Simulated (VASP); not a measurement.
## Tl: single point with RPBE

The system is Tl.

```
Tl
1.0
    -4.08623    4.00700    1.66238
     4.00700   -4.08623    1.66238
     2.26573    2.26573   -1.80750
Tl
2
Direct
  0.99748 0.00252 0.00000
  0.75252 0.24748 0.50000
```

- Program: VASP 6.6.1
- Task: single point
- Functional: RPBE
- Potentials or basis: VASP PAW PBE potentials, release 64 (Tl_d)
- Cutoff: 520 eV
- k mesh: 12 × 12 × 11
- Occupations: fermi-dirac, width 0.1 eV
- Spin: no spin polarisation
- Dipole correction: no
- Further INCAR settings: ALGO = Normal; EDIFF = 1e-06; NBANDS = 20

The pressure is 3.4 GPa. The largest force is 0.062 eV/Å and the band gap on the k mesh is zero (bands 13 and 14 overlap by 5.45 eV).

Forces on the atoms (eV/Å):
```
Tl  -0.044  0.044  0.000
Tl   0.044 -0.044  0.000
```

Stress tensor (GPa, compression positive):
```
 3.36 -0.14  0.21
-0.14  3.36  0.21
 0.21  0.21  3.48
```

Levels at points of the mesh, in eV from the Fermi level:
| k point | band 11 | band 12 | band 13 | band 14 | band 15 | band 16 |
| --- | --- | --- | --- | --- | --- | --- |
| (0.00, 0.00, 0.00) | -9.78 | -5.43 | -2.76 | 6.62 | 9.27 | 9.34 |
| (0.50, 0.00, 0.00) | -4.93 | -3.66 | -1.55 | -0.67 | 2.90 | 3.84 |
| (0.50, 0.50, 0.00) | -8.57 | -8.35 | 2.69 | 2.88 | 7.43 | 8.19 |

Run time: 3.5 min on 1 thread of Intel(R) Xeon(R) 6975P-C (Granite Rapids) (shared host), peak memory 0.55 GiB.

Caveat: the cell stands under pressure; the PAW data sets were made with another functional, which shifts forces and pressure a little; spin-orbit coupling is left out, which moves the levels of the heavy elements.
